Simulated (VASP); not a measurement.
Here is a VASP 6.6.1 calculation.

Contents of POSCAR:

```
NbFeF6
1.0
    2.6772636500      1.5457207700      4.6339219800
   -2.6772636500      1.5457207700      4.6339219800
    0.0000000000     -3.0914415300      4.6339219800
F Fe Nb
6 1 1
Direct
    0.3454000000      0.1687000000      0.7457000000
    0.7457000000      0.3454000000      0.1687000000
    0.1687000000      0.7457000000      0.3454000000
    0.6546000000      0.8313000000      0.2543000000
    0.2543000000      0.6546000000      0.8313000000
    0.8313000000      0.2543000000      0.6546000000
    0.0000000000      0.0000000000      0.0000000000
    0.5000000000      0.5000000000      0.5000000000
```

Contents of INCAR.step1:

```
PREC = Accurate
ENCUT = 520
ISMEAR = 0
SIGMA = 0.0107
LREAL = F
LASPH = T
NELM = 150
ISPIN = 2
MAGMOM = 0 0 0 0 0 0 3.6 0
LMAXMIX = 4
NELECT = 62.0
NBANDS = 46
GGA = PE
ALGO = Normal
EDIFF = 1E-4
LWAVE = T
LCHARG = F
```

Contents of INCAR.step2:

```
PREC = Accurate
ENCUT = 520
EDIFF = 1E-6
ISMEAR = 0
SIGMA = 0.0107
LREAL = F
LASPH = T
NELM = 150
ALGO = Normal
ISIF = 2
LWAVE = F
LCHARG = T
ISPIN = 2
MAGMOM = 0 0 0 0 0 0 3.6 0
LORBIT = 11
LMAXMIX = 4
METAGGA = R2SCAN
LMIXTAU = T
IVDW = 13
VDW_S6 = 1.0
VDW_S8 = 0.6018749
VDW_A1 = 0.51559235
VDW_A2 = 5.77342911
LELF = T
LVHAR = T
NELECT = 62.0
NBANDS = 46
ISTART = 1
```

The input KPOINTS:

```
regular mesh
0
Gamma
  4 4 4
```

Potentials or basis: VASP PAW PBE potentials, release 64 (F, Fe, Nb_sv).

Command:

```sh
$ cat potpaw_PBE.64/F/POTCAR potpaw_PBE.64/Fe/POTCAR potpaw_PBE.64/Nb_sv/POTCAR > POTCAR
$ cp INCAR.step1 INCAR
$ mpirun -np 1 vasp_std > vasp.out
$ cp INCAR.step2 INCAR
$ mpirun -np 1 vasp_std > vasp.out
```

Question: Predict the site moments.

Answer: F +0.03; Fe +3.86; Nb -0.10 μB.

Question: Predict the net moment.

Answer: 4.00 μB per cell.

Question: Estimate the largest force.

Answer: 0.221 eV/Å.

Forces in eV/Å, atoms in the order of the input:
```
F   -0.064  0.201  0.067
F   -0.142 -0.156  0.067
F    0.206 -0.045  0.067
F    0.064 -0.201 -0.067
F    0.142  0.156 -0.067
F   -0.206  0.045 -0.067
Fe   0.000  0.000  0.000
Nb   0.000  0.000  0.000
```

Caveat: the cell carries a net charge on a neutralising background, which shifts energy and pressure; the PAW data sets were made with another functional, which shifts forces and pressure a little; a cell with one magnetic atom can't hold antiferromagnetic order, which such compounds often take.

Timing: the r2SCAN+D4 single point behind this (8 atoms in its input) took 6.1 min on one MPI rank of Intel Xeon 6975P-C (Granite Rapids). The host was shared with other jobs.
